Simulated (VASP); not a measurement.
# Ni (Fm-3m) in VASP: notebook

Ni is run at these levels: PBE; tasks: single point.

Everything below comes from runs of VASP 6.6.1. Logs are shortened: lines on timing, memory, paths and dates and some standing lists are left out, and cuts for length are marked.

## 1. The cell of the first run

It takes space group Fm-3m (No. 225, cubic). The conventional cell has a = 3.615 Å, b = 3.615 Å, c = 3.615 Å, α = 90.00°, β = 90.00°, γ = 90.00°. Within 3.4 Å of Ni (site symmetry m-3m) lie 12 Ni at 2.56 Å.

## 2. Single point, PBE, collinear spin, antiferromagnetic start

Contents of INCAR:

```
SYSTEM = Ni
PREC = Accurate ; ENCUT = 520
EDIFF = 1E-6 ; ISMEAR = -1
SIGMA = 0.1 ; LREAL = .FALSE.
LASPH = .TRUE. ; NELM = 150
ALGO = Normal ; ISIF = 2
LWAVE = .FALSE. ; LCHARG = .TRUE.
ISPIN = 2 ; MAGMOM = 2 -2
LORBIT = 11 ; LMAXMIX = 4
GGA = PE ; LELF = .TRUE.
LVHAR = .TRUE. ; NBANDS = 21
```

Contents of KPOINTS:

```
regular mesh
0
G
  13 13 13
  0 0 0
```

Contents of POSCAR:

```
Ni
1.0
    3.6150000000      1.8075000000      1.8075000000
    1.8075000000      3.6150000000      1.8075000000
    1.8075000000      1.8075000000      3.6150000000
Ni
2
Direct
    0.0000000000      0.0000000000      0.0000000000
    0.5000000000      0.5000000000      0.5000000000
```

Potentials or basis: VASP PAW PBE potentials, release 64 (Ni).

Started as:

```console
$ cat potpaw_PBE.64/Ni/POTCAR > POTCAR
$ mpirun -np 1 vasp_std > vasp.out
```

OUTCAR:

```text
SYSTEM = Ni
   PREC = Accurate
   ENCUT = 520
   EDIFF = 1E-6
   ISMEAR = -1
   LREAL = .FALSE.
   LASPH = .TRUE.
   NELM = 150
   ISIF = 2
   ISPIN = 2
   LORBIT = 11
   GGA = PE

 ion  position               nearest neighbor table
   1  0.000  0.000  0.000-   2 2.56   2 2.56   2 2.56   2 2.56   2 2.56   2 2.56
   2  0.500  0.500  0.500-   1 2.56   1 2.56   1 2.56   1 2.56   1 2.56   1 2.56

  LATTYP: Found a trigonal (rhomboedric) cell.
 ALAT       =     4.4274527101
 COS(alpha) =     0.8333333333

  Lattice vectors:

 A1 = (   3.6150000000,   1.8075000000,   1.8075000000)
 A2 = (   1.8075000000,   3.6150000000,   1.8075000000)
 A3 = (   1.8075000000,   1.8075000000,   3.6150000000)

Analysis of symmetry for initial positions (statically):
=====================================================================
 Subroutine PRICEL returns following result:

  LATTYP: Found a face centered cubic cell.
 ALAT       =     3.6150000000

  Lattice vectors:

 A1 = (   0.0000000000,  -1.8075000000,   1.8075000000)
 A2 = (  -1.8075000000,   0.0000000000,   1.8075000000)
 A3 = (  -1.8075000000,  -1.8075000000,   0.0000000000)

   2 primitive cells build up your supercell.

 Routine SETGRP: Setting up the symmetry group for a
 trigonal (rhombohedral) supercell.

 Subroutine GETGRP returns: Found 12 space group operations
 (whereof 12 operations were pure point group operations)
 out of a pool of 12 trial point group operations.

The static configuration has the point symmetry D_3d.

Analysis of symmetry for dynamics (positions and initial velocities):
=====================================================================
 Subroutine PRICEL returns following result:

  LATTYP: Found a face centered cubic cell.
 ALAT       =     3.6150000000

  Lattice vectors:

 A1 = (   0.0000000000,  -1.8075000000,   1.8075000000)
 A2 = (  -1.8075000000,   0.0000000000,   1.8075000000)
 A3 = (  -1.8075000000,  -1.8075000000,   0.0000000000)

   2 primitive cells build up your supercell.

 Routine SETGRP: Setting up the symmetry group for a
 trigonal (rhombohedral) supercell.

 Subroutine GETGRP returns: Found 12 space group operations
 (whereof 12 operations were pure point group operations)
 out of a pool of 12 trial point group operations.

The dynamic configuration has the point symmetry D_3d.

Analysis of structural, dynamic, and magnetic symmetry:
=====================================================================
 Subroutine PRICEL returns following result:

  LATTYP: Found a face centered cubic cell.
 ALAT       =     3.6150000000

  Lattice vectors:

 A1 = (   0.0000000000,  -1.8075000000,   1.8075000000)
 A2 = (  -1.8075000000,   0.0000000000,   1.8075000000)
 A3 = (  -1.8075000000,  -1.8075000000,   0.0000000000)

   2 primitive cells build up your supercell.

 Routine SETGRP: Setting up the symmetry group for a
 trigonal (rhombohedral) supercell.

 Subroutine GETGRP returns: Found 12 space group operations
 (whereof 12 operations were pure point group operations)
 out of a pool of 12 trial point group operations.

The overall configuration has the point symmetry D_3d.

 Subroutine INISYM returns: Found 12 space group operations
 (whereof 12 operations are pure point group operations),
 and found     2 'primitive' translations

----------------------------------------------------------------------------------------

                                     Primitive cell

  volume of cell :      11.8104

  direct lattice vectors                    reciprocal lattice vectors
     0.000000000 -1.807500000  1.807500000     0.276625173 -0.276625173  0.276625173
    -1.807500000  0.000000000  1.807500000    -0.276625173  0.276625173  0.276625173
    -1.807500000 -1.807500000  0.000000000    -0.276625173 -0.276625173 -0.276625173

  length of vectors
     2.556191014  2.556191014  2.556191014     0.479128854  0.479128854  0.479128854

  position of ions in fractional coordinates (direct lattice)
     0.000000000  0.000000000  0.000000000

  ion indices of the primitive-cell ions
   primitive index   ion index
                 1           1

----------------------------------------------------------------------------------------

 KPOINTS: regular mesh

Automatic generation of k-mesh.
 Grid dimensions read from file:
 generate k-points for:   13   13   13

 Generating k-lattice:

  Cartesian coordinates                     Fractional coordinates (reciprocal lattice)
     0.031918289 -0.010639430 -0.010639430     0.076923077  0.000000000  0.000000000
    -0.010639430  0.031918289 -0.010639430     0.000000000  0.076923077  0.000000000
    -0.010639430 -0.010639430  0.031918289     0.000000000  0.000000000  0.076923077

  Length of vectors
     0.035286996  0.035286996  0.035286996

  Shift w.r.t. Gamma in fractional coordinates (k-lattice)
     0.000000000  0.000000000  0.000000000

 Subroutine IBZKPT returns following result:
 ===========================================

 Found    231 irreducible k-points:

 Following reciprocal coordinates:
            Coordinates               Weight
  0.000000  0.000000  0.000000      1.000000
  0.076923 -0.000000 -0.000000      6.000000
  0.153846  0.000000  0.000000      6.000000
  0.230769  0.000000  0.000000      6.000000
  0.307692  0.000000  0.000000      6.000000
  0.384615  0.000000  0.000000      6.000000
[... 16 lines left out ...]
  0.384615  0.153846 -0.000000     12.000000
  0.461538  0.153846  0.000000     12.000000
 [... further k-points ...]
   k-points           NKPTS =    231   k-points in BZ     NKDIM =    231   number of bands    NBANDS=     21
   number of dos      NEDOS =    301   number of ions     NIONS =      2
   total plane-waves  NPLWV =  46656
   dimension x,y,z NGX =    36 NGY =   36 NGZ =   36
   dimension x,y,z NGXF=    72 NGYF=   72 NGZF=   72
   ions per type =               2
   NGX,Y,Z   is equivalent  to a cutoff of  13.52, 13.52, 13.52 a.u.
   NGXF,Y,Z  is equivalent  to a cutoff of  27.04, 27.04, 27.04 a.u.
 SYSTEM =  Ni
   PREC   = accura    normal or accurate (medium, high low for compatibility)
   ISTART =      0    job   : 0-new  1-cont  2-samecut
   ICHARG =      2    charge: 1-file 2-atom 10-const
   ISPIN  =      2    spin polarized calculation?
   LNONCOLLINEAR =      F non collinear calculations
   LSORBIT =      F    spin-orbit coupling
   LASPH  =      T    aspherical Exc in radial PAW
   ENCUT  =  520.0 eV  38.22 Ry    6.18 a.u.   8.23  8.23  8.23*2*pi/ulx,y,z
   NELM   =    150;   NELMIN=  2; NELMDL= -5     # of ELM steps
   EDIFF  = 0.1E-05   stopping-criterion for ELM
   LREAL  =      F    real-space projection
   EDIFFG = 0.1E-04   stopping-criterion for IOM
   NSW    =      0    number of steps for IOM
   IBRION =     -1    ionic relax: 0-MD 1-quasi-New 2-CG
   NFREE  =      0    steps in history (QN), initial steepest desc. (CG)
   ISIF   =      2    stress and relaxation
   ISYM   =      2    0-nonsym 1-usesym 2-fastsym
   POTIM  = 0.5000    time-step for ionic-motion
   TEBEG  =    0.0;   TEEND  =   0.0 temperature during run
   PSTRESS=    0.0 pullay stress
   NELECT =      20.0000    total number of electrons
   NUPDOWN=      -1.0000    fix difference up-down
   EMIN   =  10.00;   EMAX   =-10.00  energy-range for DOS
   EFERMI =   0.00;   METHOD = LEGACY
   ISMEAR =    -1;   SIGMA  =   0.10  broadening in eV -4-tet -1-fermi 0-gaus
   EFERMI_NEDOS =   21; number of points for ismear=-14 and -15
   IALGO  =     38    algorithm
   IMIX   =      4    mixing-type and parameters
     AMIX     =   0.40;   BMIX     =  1.00
     AMIX_MAG =   1.60;   BMIX_MAG =  1.00
  volume/ion in A,a.u.               =      11.81        79.70
  Fermi-wavevector in a.u.,A,eV,Ry     =   1.548769  2.926748 32.636078  2.398684
  Thomas-Fermi vector in A             =   2.653671
   LORBIT       =     11    0 simple, 1 ext, 2 COOP (PROOUT), +10 PAW based schemes
   GGA     = PE    functional components
   LHFCALC =     F    Hartree Fock is set to
   AEXX    =    0.0000 exact exchange contribution
   IVDW    =     0    specifies the selected vdW correction
   LEPSILON=     F    determine dielectric tensor
   LRPA    =     F    only Hartree local field effects (RPA)
 spin polarized calculation
  energy-cutoff  :      520.00
  volume of cell :       23.62
 maximum number of plane-waves:       663
 NGX is ok and might be reduce to    36

 number of electron      19.9999996 magnetization      -0.0000000

 number of electron      19.9999996 magnetization       0.0000000

 Free energy of the ion-electron system (eV)
  ---------------------------------------------------
  ext. energy  EPLUGINS =         0.00000000
  ---------------------------------------------------
  free energy    TOTEN  =       -10.84115301 eV

  energy without entropy =      -10.65257688  energy(sigma->0) =      -10.74686494

 E-fermi :   8.0966     XC(G=0): -12.7765

 val. band max:        8.0959453489   @ k =  -0.2308   0.4615   0.2308
 cond. band min:       8.0973351087   @ k =  -0.2308   0.3846   0.2308
 fundamental gap:      0.0013897598
 Fermi energy:         8.0966300382

 spin component 1

 k-point     1 :       0.0000    0.0000    0.0000
  band No.  band energies     occupation
      1      -0.2087      1.00000
      2       4.0942      1.00000
      3       6.3772      1.00000
      4       6.3772      1.00000
      5       6.4326      1.00000
      6       6.4442      1.00000
[... 550 lines left out ...]
      5       5.9794      1.00000
      6       6.1694      1.00000
[... 13 lines left out ...]
     20      34.3135      0.00000
     21      35.4217      0.00000

 [... further k-points ...]

 spin component 2

 k-point     1 :       0.0000    0.0000    0.0000
  band No.  band energies     occupation
      1      -0.2087      1.00000
      2       4.0942      1.00000
      3       6.3772      1.00000
      4       6.3772      1.00000
      5       6.4326      1.00000
      6       6.4442      1.00000
[... 550 lines left out ...]
      5       5.9794      1.00000
      6       6.1694      1.00000
[... 13 lines left out ...]
     20      34.3135      0.00000
     21      35.4217      0.00000

 [... further k-points ...]

------------------------ aborting loop because EDIFF is reached ----------------------------------------

  FORCE on cell =-STRESS in cart. coord.  units (eV):
  Direction    XX          YY          ZZ          XY          YZ          ZX
  --------------------------------------------------------------------------------------
  -------------------------------------------------------------------------------------
  Total       -1.9846070     -1.9846070     -1.9846070     -0.0018824     -0.0018824     -0.0018824
  in kB     -134.6139901   -134.6139901   -134.6139901     -0.1276829     -0.1276829     -0.1276829
  external PRESSURE =    -134.6139901 kB  Pullay stress =       0.0000000 kB

 VOLUME and BASIS-vectors are now :
 -----------------------------------------------------------------------------
  energy-cutoff  :      520.00
  volume of cell :       23.62
      direct lattice vectors                 reciprocal lattice vectors
     3.615000000  1.807500000  1.807500000     0.414937759 -0.138312586 -0.138312586
     1.807500000  3.615000000  1.807500000    -0.138312586  0.414937759 -0.138312586
     1.807500000  1.807500000  3.615000000    -0.138312586 -0.138312586  0.414937759

 POSITION                                       TOTAL-FORCE (eV/Angst)
 -----------------------------------------------------------------------------------
      0.00000      0.00000      0.00000         0.000000     -0.000000     -0.000000
      3.61500      3.61500      3.61500        -0.000000      0.000000      0.000000
 -----------------------------------------------------------------------------------
    total drift:                                0.000000      0.000000      0.000000

  FREE ENERGIE OF THE ION-ELECTRON SYSTEM (eV)
  ---------------------------------------------------
  free  energy   TOTEN  =       -10.8411530064 eV

  energy  without entropy=      -10.6525768808  energy(sigma->0) =      -10.74686494

 total charge

# of ion       s       p       d       tot
------------------------------------------
    1        0.461   0.425   8.293   9.179
    2        0.461   0.425   8.293   9.179
--------------------------------------------------
tot          0.922   0.850  16.587  18.358

 magnetization (x)

# of ion       s       p       d       tot
------------------------------------------
    1       -0.000   0.000   0.063   0.063
    2        0.000  -0.000  -0.063  -0.063
--------------------------------------------------
tot          0.000   0.000   0.000   0.000
```

It took 8.2 min on 1 thread of Intel Xeon Platinum 8488C (Sapphire Rapids), shared host; peak memory 0.35 GiB.

What came out:

- Free energy: -10.8412 eV
- Pressure: -13.5 GPa
- Band gap on the k mesh: zero (filled and empty bands overlap)
- Net moment: 0.00 μB per cell
- Site moments: Ni +0.06, -0.06 μB
- Valence electrons inside the program's atomic spheres: Ni 9.18

Caveat: the cell stands under tension.

## 3. Single point, PBE, collinear spin

Contents of INCAR:

```
  PREC = Accurate
  ENCUT = 520
  EDIFF = 1E-6
  ISMEAR = -1
  SIGMA = 0.1
  LREAL = F
  LASPH = T
  NELM = 150
  ALGO = Normal
  ISIF = 2
  LWAVE = F
  LCHARG = T
  ISPIN = 2
  MAGMOM = 0 2
  LORBIT = 11
  LMAXMIX = 4
  GGA = PE
  LELF = T
  LVHAR = T
  NBANDS = 21
```

Contents of KPOINTS:

```
Automatic mesh
0
Gamma
  13 13 13
```

POSCAR is that of step 2.

Potentials or basis: VASP PAW PBE potentials, release 64 (Ni).

Started as:

```console
$ cat potpaw_PBE.64/Ni/POTCAR > POTCAR
$ mpirun -np 1 vasp_std > vasp.out
```

Wall time 6.1 min (1 thread of Intel Xeon Platinum 8488C (Sapphire Rapids), shared host); peak memory 0.35 GiB.

The run converged. Its results:

```yaml
Free_energy: -10.9200 eV
Pressure: -12.7 GPa
Net_moment: 1.27 μB per cell
Site_moments: Ni +0.65 μB
Valence_electrons_inside_the_program's_atomic_spheres: Ni 9.18
```

Stress tensor (GPa, compression positive):
```
-12.68   0.06   0.06
  0.06 -12.68   0.06
  0.06   0.06 -12.68
```

Levels at points of the mesh, in eV from the Fermi level:
Spin up:
| k point | band 7 | band 8 | band 9 | band 10 | band 11 | band 12 | band 13 | band 14 | band 15 | band 16 |
| --- | --- | --- | --- | --- | --- | --- | --- | --- | --- | --- |
| (0.00, 0.00, 0.00) | -2.21 | -1.19 | -1.19 | -0.61 | -0.61 | -0.13 | 5.11 | 21.56 | 23.03 | 23.28 |
Spin down:
```csv
k point,band 5,band 6,band 7,band 8,band 9,band 10,band 11,band 12,band 13,band 14
"(0.00, 0.00, 0.00)",-1.48,-1.48,-1.47,-0.58,-0.58,-0.20,0.15,0.15,5.53,21.40
```

Caveat: the cell stands under tension.
